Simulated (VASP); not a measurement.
# BN (P6_3/mmc) in VASP: further runs, part 2 of 2

VASP 6.6.1. The steps go on from the part before.

## Step 5: Single point, r2SCAN (biaxial strain in the a-b plane: -4.0 %, then relaxed in part)

POSCAR reads:

```
BN
1.0
    2.4008894129      0.0000000000      0.0000000000
   -1.2004447065      2.0792312233      0.0000000000
    0.0000000000      0.0000000000      6.8900118099
B N
2 2
Direct
    0.3333333333      0.6666666667      0.2500000000
    0.6666666667      0.3333333333      0.7500000000
    0.3333333333      0.6666666667      0.7500000000
    0.6666666667      0.3333333333      0.2500000000
```

INCAR.step1 reads:

```
ALGO = Normal
EDIFF = 1E-4
ENCUT = 520
GGA = PE
ISMEAR = 0
LASPH = T
LCHARG = F
LREAL = F
LWAVE = T
NBANDS = 16
NELM = 60
PREC = Accurate
SIGMA = 0.02
```

INCAR.step2 reads:

```
ALGO = Normal
EDIFF = 1E-6
ENCUT = 520
ISIF = 2
ISMEAR = 0
ISTART = 1
LASPH = T
LCHARG = F
LMIXTAU = T
LREAL = F
LWAVE = F
METAGGA = R2SCAN
NBANDS = 16
NELM = 60
PREC = Accurate
SIGMA = 0.02
```

KPOINTS reads:

```
k-points
0
Gamma
  12 12 4
```

Potentials or basis: VASP PAW PBE potentials, release 64 (B, N).

On the command line:

```sh
cat potpaw_PBE.64/B/POTCAR potpaw_PBE.64/N/POTCAR > POTCAR
cp INCAR.step1 INCAR
mpirun -np 1 vasp_std > vasp.out
cp INCAR.step2 INCAR
mpirun -np 1 vasp_std > vasp.out
```

OUTCAR:

```text
EDIFF = 1E-6
   ENCUT = 520
   ISIF = 2
   ISMEAR = 0
   ISTART = 1
   LASPH = T
   LREAL = F
   METAGGA = R2SCAN
   NELM = 60
   PREC = Accurate

 ion  position               nearest neighbor table
   1  0.333  0.667  0.250-   4 1.39   4 1.39   4 1.39
   2  0.667  0.333  0.750-   3 1.39   3 1.39   3 1.39
   3  0.333  0.667  0.750-   2 1.39   2 1.39   2 1.39
   4  0.667  0.333  0.250-   1 1.39   1 1.39   1 1.39

  LATTYP: Found a hexagonal cell.
 ALAT       =     2.4008894129
 C/A-ratio  =     2.8697747480

  Lattice vectors:

 A1 = (   2.4008894129,   0.0000000000,   0.0000000000)
 A2 = (  -1.2004447065,   2.0792312233,   0.0000000000)
 A3 = (   0.0000000000,   0.0000000000,   6.8900118099)

Analysis of symmetry for initial positions (statically):
=====================================================================
 Subroutine PRICEL returns:
 Original cell was already a primitive cell.

 Routine SETGRP: Setting up the symmetry group for a
 hexagonal supercell.

 Subroutine GETGRP returns: Found 24 space group operations
 (whereof 12 operations were pure point group operations)
 out of a pool of 24 trial point group operations.

The static configuration has the point symmetry D_3d.
 The point group associated with its full space group is D_6h.

Analysis of symmetry for dynamics (positions and initial velocities):
=====================================================================
 Subroutine PRICEL returns:
 Original cell was already a primitive cell.

 Routine SETGRP: Setting up the symmetry group for a
 hexagonal supercell.

 Subroutine GETGRP returns: Found 24 space group operations
 (whereof 12 operations were pure point group operations)
 out of a pool of 24 trial point group operations.

[... 122 lines left out ...]
   IALGO  =     38    algorithm
   IMIX   =      4    mixing-type and parameters
     AMIX     =   0.40;   BMIX     =  1.00
     AMIX_MAG =   1.60;   BMIX_MAG =  1.00
  volume/ion in A,a.u.               =       8.60        58.03
  Fermi-wavevector in a.u.,A,eV,Ry     =   1.268479  2.397077 21.892295  1.609038
  Thomas-Fermi vector in A             =   2.401571
   LORBIT       =      0    0 simple, 1 ext, 2 COOP (PROOUT), +10 PAW based schemes
   METAGGA = R2SCAN    functional components
   LHFCALC =     F    Hartree Fock is set to
   AEXX    =    0.0000 exact exchange contribution
   IVDW    =     0    specifies the selected vdW correction
   LEPSILON=     F    determine dielectric tensor
   LRPA    =     F    only Hartree local field effects (RPA)
 non-spin polarized calculation
 Gauss-broadening in eV      SIGMA  =   0.02
  energy-cutoff  :      520.00
  volume of cell :       34.39
 maximum number of plane-waves:       951
 NGX is ok and might be reduce to    18

 number of electron      16.0000006 magnetization

 Free energy of the ion-electron system (eV)
  ---------------------------------------------------
  ext. energy  EPLUGINS =         0.00000000
  ---------------------------------------------------
  free energy    TOTEN  =       -38.13568062 eV

  energy without entropy =      -38.13568062  energy(sigma->0) =      -38.13568062

 E-fermi :   2.3495     XC(G=0): -10.7624

 val. band max:        2.2661652405   @ k =   0.3333   0.3333   0.5000
 cond. band min:       7.4065030589   @ k =   0.5000   0.0000   0.0000
 fundamental gap:      5.1403378184
 Fermi energy:         2.3494517279

 k-point     1 :       0.0000    0.0000    0.0000
  band No.  band energies     occupation
      1     -17.2931      2.00000
      2     -17.0859      2.00000
      3      -4.6298      2.00000
      4      -2.8884      2.00000
      5       1.0698      2.00000
      6       1.0698      2.00000
[... 433 lines left out ...]
      3      -5.1927      2.00000
      4      -5.1579      2.00000
      5      -1.5754      2.00000
      6      -1.5496      2.00000
[... 8 lines left out ...]
     15      21.2125      0.00000
     16      23.0007      0.00000

 [... further k-points ...]

------------------------ aborting loop because EDIFF is reached ----------------------------------------

  FORCE on cell =-STRESS in cart. coord.  units (eV):
  Direction    XX          YY          ZZ          XY          YZ          ZX
  --------------------------------------------------------------------------------------
  -------------------------------------------------------------------------------------
  Total       11.3543417     11.3543417     -0.0786703     -0.0000000      0.0000000      0.0000000
  in kB      528.9049479    528.9049479     -3.6645971     -0.0000000      0.0000000      0.0000000
  external PRESSURE =     351.3817662 kB  Pullay stress =       0.0000000 kB

 VOLUME and BASIS-vectors are now :
 -----------------------------------------------------------------------------
  energy-cutoff  :      520.00
  volume of cell :       34.39
      direct lattice vectors                 reciprocal lattice vectors
     2.400889413  0.000000000  0.000000000     0.416512312  0.240473495  0.000000000
    -1.200444706  2.079231223  0.000000000     0.000000000  0.480946991  0.000000000
     0.000000000  0.000000000  6.890011810     0.000000000  0.000000000  0.145137632

 POSITION                                       TOTAL-FORCE (eV/Angst)
 -----------------------------------------------------------------------------------
     -0.00000      1.38615      1.72250         0.000000     -0.000000      0.000000
      1.20044      0.69308      5.16751        -0.000000      0.000000      0.000000
     -0.00000      1.38615      5.16751        -0.000000      0.000000      0.000000
      1.20044      0.69308      1.72250         0.000000      0.000000      0.000000
 -----------------------------------------------------------------------------------
    total drift:                                0.000000     -0.000000      0.000000

  FREE ENERGIE OF THE ION-ELECTRON SYSTEM (eV)
  ---------------------------------------------------
  free  energy   TOTEN  =       -38.1356806203 eV

  energy  without entropy=      -38.1356806203  energy(sigma->0) =      -38.13568062
```

OSZICAR.step1:

```text
N       E                     dE             d eps       ncg     rms          rms(c)
DAV:   1     0.547589036753E+02    0.54759E+02   -0.81680E+03  1824   0.931E+02
DAV:   2    -0.359540729165E+02   -0.90713E+02   -0.82615E+02  2544   0.232E+02
DAV:   3    -0.392419180940E+02   -0.32878E+01   -0.32776E+01  2360   0.444E+01
DAV:   4    -0.392620896375E+02   -0.20172E-01   -0.20169E-01  2328   0.383E+00
DAV:   5    -0.392622840873E+02   -0.19445E-03   -0.19445E-03  2352   0.353E-01    0.125E+01
DAV:   6    -0.352136563350E+02    0.40486E+01   -0.57638E+00  2304   0.186E+01    0.579E+00
DAV:   7    -0.347357114300E+02    0.47794E+00   -0.88010E-01  2376   0.669E+00    0.344E+00
DAV:   8    -0.346407477220E+02    0.94964E-01   -0.27284E-01  2384   0.364E+00    0.504E-01
DAV:   9    -0.346367341856E+02    0.40135E-02   -0.17855E-02  2032   0.109E+00    0.228E-01
DAV:  10    -0.346378794162E+02   -0.11452E-02   -0.13762E-03  2064   0.293E-01    0.355E-02
DAV:  11    -0.346380041023E+02   -0.12469E-03   -0.11035E-04  1856   0.835E-02    0.271E-02
DAV:  12    -0.346380257608E+02   -0.21659E-04   -0.30445E-05  1520   0.422E-02
   1 F= -.34638026E+02 E0= -.34638026E+02  d E =-.341537E-23
```

Wall time 54 s (1 thread of Intel Xeon 6975P-C (Granite Rapids), shared host); peak memory 0.16 GiB.

Results:

| Item | Value |
| --- | --- |
| Free energy | -38.1357 eV |
| Pressure | 35.1 GPa |
| Band gap on the k mesh | 5.14 eV (least direct gap 5.71 eV) |

Stress tensor (GPa, compression positive):
```
52.89  0.00  0.00
 0.00 52.89  0.00
 0.00  0.00 -0.37
```

Levels at points of the mesh, in eV from the valence-band top:
```
           k point  band 6  band 7  band 8  band 9  band 10  band 11
(0.00, 0.00, 0.00)   -1.20   -1.18   -1.18    5.27    10.75    13.42
(0.50, 0.00, 0.00)   -4.45   -1.45   -0.66    5.14     6.44    11.32
(0.00, 0.00, 0.50)   -1.19   -1.19   -1.19    7.63     7.63    13.46
(0.50, 0.00, 0.50)   -4.47   -1.05   -1.05    5.60     5.60    11.97
```

Caveat: the cell differs from its parent crystal (biaxial strain in the a-b plane: -4.0 %, then relaxed in part); the stress differs along the axes, from -0 to 53 GPa; the PAW data sets were made with another functional, which shifts forces and pressure a little. A k mesh can miss the band edges.

## Step 6: Single point, r2SCAN (biaxial strain in the a-b plane: -4.0 %)

Changes to POSCAR since step 5:

```diff
@@ -4,3 +4,3 @@
    -1.2004447065      2.0792312233      0.0000000000
-    0.0000000000      0.0000000000      6.8900118099
+    0.0000000000      0.0000000000      7.0392450032
 B N
```

INCAR.step1 reads:

```
SYSTEM = BN
ALGO = Normal ; EDIFF = 1E-4
ENCUT = 520 ; GGA = PE
ISMEAR = 0 ; LASPH = .TRUE.
LCHARG = .FALSE. ; LREAL = .FALSE.
LWAVE = .TRUE. ; NBANDS = 16
NELM = 80 ; PREC = Accurate
SIGMA = 0.02
```

INCAR.step2 reads:

```
SYSTEM = BN
ALGO = Normal ; EDIFF = 1E-6
ENCUT = 520 ; ISIF = 2
ISMEAR = 0 ; ISTART = 1
LASPH = .TRUE. ; LCHARG = .TRUE.
LELF = .TRUE. ; LMIXTAU = .TRUE.
LREAL = .FALSE. ; LVHAR = .TRUE.
LWAVE = .FALSE. ; METAGGA = R2SCAN
NBANDS = 16 ; NELM = 80
PREC = Accurate ; SIGMA = 0.02
```

KPOINTS reads:

```
k-points
0
G
  12 12 4
  0 0 0
```

Potentials or basis: VASP PAW PBE potentials, release 64 (B, N).

On the command line:

```sh
cat potpaw_PBE.64/B/POTCAR potpaw_PBE.64/N/POTCAR > POTCAR
cp INCAR.step1 INCAR
mpirun -np 1 vasp_std > vasp.out
cp INCAR.step2 INCAR
mpirun -np 1 vasp_std > vasp.out
```

It took 60 s on 1 thread of Intel Xeon 6975P-C (Granite Rapids), shared host; peak memory 0.16 GiB.

It converged, with:

| Quantity | Value |
| --- | --- |
| Free energy | -38.1347 eV |
| Pressure | 34.3 GPa |
| Band gap on the k mesh | 5.13 eV (least direct gap 5.72 eV) |

Stress tensor (GPa, compression positive):
```
51.78  0.00  0.00
 0.00 51.78  0.00
 0.00  0.00 -0.76
```

Levels at points of the mesh, in eV from the valence-band top:
| k point | band 5 | band 6 | band 7 | band 8 | band 9 | band 10 | band 11 | band 12 |
| --- | --- | --- | --- | --- | --- | --- | --- | --- |
| (0.00, 0.00, 0.00) | -1.20 | -1.20 | -1.18 | -1.18 | 5.13 | 10.38 | 13.42 | 13.42 |
| (0.50, 0.00, 0.00) | -4.49 | -4.46 | -1.40 | -0.71 | 5.18 | 6.36 | 11.30 | 12.16 |
| (0.00, 0.00, 0.50) | -1.19 | -1.19 | -1.19 | -1.19 | 7.36 | 7.36 | 13.46 | 13.46 |
| (0.50, 0.00, 0.50) | -4.48 | -4.48 | -1.05 | -1.05 | 5.61 | 5.61 | 11.94 | 11.94 |

Caveat: the cell differs from its parent crystal (biaxial strain in the a-b plane: -4.0 %); the stress differs along the axes, from -1 to 52 GPa; the PAW data sets were made with another functional, which shifts forces and pressure a little.

## Step 7: Summary

```csv
cell,gap on the mesh (eV),pressure (GPa)
"a = 2.351, b = 2.351, c = 6.877 Å, angles 90.0, 90.0, 120.0°, 4 atoms",5.18,58.1
"a = 2.351, b = 2.351, c = 7.122 Å, angles 90.0, 90.0, 120.0°, 4 atoms",4.96,55.9
"a = 2.401, b = 2.401, c = 6.890 Å, angles 90.0, 90.0, 120.0°, 4 atoms",5.14,35.1
"a = 2.401, b = 2.401, c = 7.039 Å, angles 90.0, 90.0, 120.0°, 4 atoms",5.13,34.3
```

Alike in all rows: task single point; level r2SCAN; potentials or basis VASP PAW PBE potentials, release 64 (B, N); no spin polarisation; k mesh 12 × 12 × 4; cutoff (eV) 520; smearing gaussian 0.02 eV.

Caveats: the PAW data sets were made with another functional, which shifts forces and pressure a little; the stress differs along the axes, from -0 to 87 GPa (at least some runs); the stress differs along the axes, from -1 to 84 GPa (at least some runs); the stress differs along the axes, from -0 to 53 GPa (at least some runs); the stress differs along the axes, from -1 to 52 GPa (at least some runs).

Absolute energies hang on the potentials; compare differences alone.
